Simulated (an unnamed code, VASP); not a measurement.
## InAs: VASP beside the unnamed code

The input INCAR:

```
  PREC = Accurate
  ENCUT = 400
  EDIFF = 1E-6
  ISMEAR = 0
  SIGMA = 0.01
  LREAL = F
  LASPH = T
  NELM = 120
  ALGO = Normal
  ISIF = 2
  LWAVE = F
  LCHARG = T
  LDIPOL = T
  IDIPOL = 3
  DIPOL = 0.5 0.5 0.500
  GGA = PE
  IVDW = 12
  LELF = T
  LVHAR = T
  LVACPOTAV = T
  NBANDS = 16
  GGA_COMPAT = F
  NELMDL = -8
```

File KPOINTS:

```
regular mesh
0
Gamma
  9 9 1
```

The input POSCAR:

```
InAs
1.0
    4.2860000000      0.0000000000      0.0000000000
   -2.1430000000      3.7117848806      0.0000000000
    0.0000000000      0.0000000000     28.0000000000
In As
1 1
Direct
    0.3333333333      0.6666666667      0.5051250000
    0.6666666667      0.3333333333      0.4948750000
```

Input for the unnamed code:

```yaml
crystal:
  lattice:
    - [4.286, 0.0, 0.0]
    - [-2.143, 3.7117848806, 0.0]
    - [0.0, 0.0, 28.0]
  atoms:
    - { symbol: In, position: [0.3333333333, 0.6666666667, 0.505125] }
    - { symbol: As, position: [0.6666666667, 0.3333333333, 0.494875] }
  periodic: [true, true, false]
basis:
  ecutwfc: 420
kpoints:
  mp_grid: { grid: [9, 9, 1] }
hamiltonian:
  xc: pbe
  pseudopotentials: { kind: paw, paw: { folder: soft_1 } }
  dispersion: d3bj
scf:
  occupations: { method: gaussian, width: 0.01 }
output:
  forces: true
  stress: true
  eigenvalues: true
```

Alike in both runs: task single point; functional PBE; dispersion D3(BJ); k mesh 9 × 9 × 1; occupations gaussian, width 0.01 eV; no spin polarisation.

```csv
,VASP,unnamed code
version,VASP 6.6.1,unnamed code
potentials or method,"VASP PAW PBE potentials, release 64 (In_d, As), cutoff 400 eV","scalar-relativistic, plane waves, PAW"
valence electrons in the cell,18,28
```

|  | VASP | unnamed code | unnamed code less VASP |
| --- | --- | --- | --- |
| gap on the k mesh at the Fermi level (eV) | 0.24 | 0.25 | +0.003 |
| least direct gap on the mesh (eV) | 0.68 | 0.69 | +0.003 |
| rms of the force components (eV/Å) | 0.249 | 0.251 | +0.0024 |

Atom by atom the forces differ by 0.002 eV/Å (rms over components). VASP's potentials hold 18 valence electrons a cell and the unnamed code's 28, so a difference there can come from the potentials and not from the codes.

Cost of the runs:

- unnamed code: 8.9 s of wall time on 1 thread of an Intel Xeon Platinum 8488C (Sapphire Rapids), started by `dft run input.yaml --threads 1 --pin off --max-ram 3072MiB --backend cpu --events-out ev --progress --plain --runs-dir out`.

Each run was timed once on a host shared with other jobs, which can slow it. A time includes anything else that the run computed. The unnamed code was a development build. These times show the scale of the cost.
